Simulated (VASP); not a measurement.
Wanted: the native input for a VASP 6.6.1 run.

```
Task                   : single point
Functional             : PBEsol
Potentials or basis    : VASP PAW PBE potentials, release 64 (Al, In_d, N)
Cutoff                 : 520 eV
k mesh                 : 6 × 6 × 1
Occupations            : fermi-dirac, width 0.05 eV
Spin                   : no spin polarisation
Dipole correction      : no
Further INCAR settings : LREAL = Auto; ALGO = Normal; EDIFF = 1e-06; NBANDS = 101
```

The structure of Al13In3N16 (an interface model) lies in POSCAR:

```
Al13In3N16
1.0
    3.5369290000      0.0000000000      0.0000000000
   -1.7684650000      3.0630700000      0.0000000000
    0.0000000000      0.0000000000     37.5827660000
Al In N
13 3 16
Direct
    0.6666670000      0.3333330000      0.0591870000
    0.6666670000      0.3333330000      0.1782740000
    0.6666670000      0.3333330000      0.2973620000
    0.6666670000      0.3333330000      0.4164500000
    0.6666670000      0.3333330000      0.5355380000
    0.6666670000      0.3333330000      0.6546250000
    0.6666670000      0.3333330000      0.7737130000
    0.3333330000      0.6666670000      0.1187300000
    0.3333330000      0.6666670000      0.2378180000
    0.3333330000      0.6666670000      0.3569060000
    0.3333330000      0.6666670000      0.4759940000
    0.3333330000      0.6666670000      0.5950820000
    0.3333330000      0.6666670000      0.7141690000
    0.6666670000      0.3333330000      0.9122880000
    0.3333330000      0.6666670000      0.8369780000
    0.3333330000      0.6666670000      0.9875970000
    0.3333330000      0.6666670000      0.0451340000
    0.3333330000      0.6666670000      0.1642220000
    0.3333330000      0.6666670000      0.2833100000
    0.3333330000      0.6666670000      0.4023980000
    0.3333330000      0.6666670000      0.5214850000
    0.3333330000      0.6666670000      0.6405730000
    0.3333330000      0.6666670000      0.7596610000
    0.3333330000      0.6666670000      0.8945150000
    0.6666670000      0.3333330000      0.1046780000
    0.6666670000      0.3333330000      0.2237660000
    0.6666670000      0.3333330000      0.3428540000
    0.6666670000      0.3333330000      0.4619420000
    0.6666670000      0.3333330000      0.5810290000
    0.6666670000      0.3333330000      0.7001170000
    0.6666670000      0.3333330000      0.8192050000
    0.6666670000      0.3333330000      0.9698250000
```

These files were run (other wordings do the same):

INCAR

```
SYSTEM = Al13In3N16
PREC = Accurate
ENCUT = 520
EDIFF = 1E-6
ISMEAR = -1
SIGMA = 0.05
LREAL = Auto
LASPH = .TRUE.
NELM = 120
ALGO = Normal
ISIF = 2
LWAVE = .FALSE.
LCHARG = .TRUE.
GGA = PS
LELF = .TRUE.
LVHAR = .TRUE.
NBANDS = 101
GGA_COMPAT = .FALSE.
```

KPOINTS

```
Automatic mesh
0
G
  6 6 1
  0 0 0
```

Potentials or basis: VASP PAW PBE potentials, release 64 (Al, In_d, N).

Command:

```console
$ cat potpaw_PBE.64/Al/POTCAR potpaw_PBE.64/In_d/POTCAR potpaw_PBE.64/N/POTCAR > POTCAR
$ mpirun -np 1 vasp_std > vasp.out
```

Results of the run:

```yaml
Pressure: -8.9 GPa
Largest_force: 4.111 eV/Å
Band_gap_on_the_k_mesh: 0.94 eV
```

Caveat: the PAW data sets were made with another functional, which shifts forces and pressure a little; spin-orbit coupling is left out, which moves the levels of the heavy elements.

Wall time 7.7 min on 1 thread of Oxide Virtual Turin-like Processor, with other jobs on the host, peak memory 0.55 GiB.
